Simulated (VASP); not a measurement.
A run of VASP 6.6.1 is set up as follows.

INCAR

```
ALGO = Fast
EDIFF = 1E-6
ENCUT = 520
GGA = PE
ISIF = 2
ISMEAR = 0
LASPH = T
LCHARG = F
LREAL = F
LWAVE = F
NBANDS = 17
NELM = 80
PREC = Accurate
SIGMA = 0.1
```

File KPOINTS:

```
k-points
0
Gamma
  18 18 14
```

POSCAR

```
Pt
1.0
    1.9850550539      1.9850550539      0.0000000000
   -1.9850550539      1.9850550539      0.0000000000
    0.0000000000      0.0000000000      3.9701101078
Pt
2
Direct
    0.0000000000      0.0000000000      0.0000000000
    0.5000000000      0.5000000000      0.5000000000
```

Potentials or basis: VASP PAW PBE potentials, release 64 (Pt).

Launch:

```console
$ cat potpaw_PBE.64/Pt/POTCAR > POTCAR
$ mpirun -np 1 vasp_std > vasp.out
```

Task: Predict the pressure.

Result: -0.5 GPa.

Task: Predict the band gap on the k mesh.

Result: Zero (bands 10 and 11 overlap by 1.57 eV).

Caveat: spin-orbit coupling is left out, which moves the levels of the heavy elements.

Cost: the PBE single point behind this (2 atoms in its input) took 2.2 min of wall time on one MPI rank of Intel Xeon Platinum 8124M (Skylake/Cascade Lake). The host was shared with other jobs.
